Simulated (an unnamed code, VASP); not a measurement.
**Two plane-wave programs on BN**

```xyz
8
Lattice="2.5480 0.0000 0.0000 -1.2740 2.2066 0.0000 0.0000 0.0000 8.3754" Properties=species:S:1:pos:R:3 pbc="T T T"
B     0.0000    0.0000    0.0033
B     0.0000    1.4711    2.0912
B     0.0000    0.0000    4.1909
B     1.2740    0.7355    6.2789
N     0.0000    0.0000    1.5661
N     0.0000    1.4711    3.6678
N     0.0000    0.0000    5.7538
N     1.2740    0.7355    7.8555
```

Alike in both runs: task single point; functional r2SCAN; k mesh 9 × 9 × 4; no spin polarisation.

```csv
,VASP,unnamed code
version,VASP 6.6.1,unnamed code
potentials or method,"VASP PAW PBE potentials, release 64 (B_h, N_h)","plane waves, PAW"
plane-wave cutoff (eV),1460,500
occupations,"gaussian, width 0.01 eV",fixed
valence electrons in the cell,32,32
```

VASP gave:

```
gap on the k mesh at the Fermi level (eV) : 6.19
pressure (GPa)                            : -0.5
```

**Question.** Which values does the unnamed code return?

**Answer.** gap on the k mesh at the Fermi level (eV): 6.20; pressure (GPa): 0.0.

VASP's potentials were made for PBE, not for r2SCAN.

Run times:

- unnamed code: 3.9 s of wall time on 2 threads of an Arm Neoverse V2, started by `dft run input.yaml --threads 2 --pin off --max-ram 3686MiB --backend cpu --events-out ev --progress --plain --runs-dir out`.

Each run was timed once on a shared host, so it is rough. A run may also have computed things that aren't shown. The unnamed code was a development build. These times show the scale of the cost.
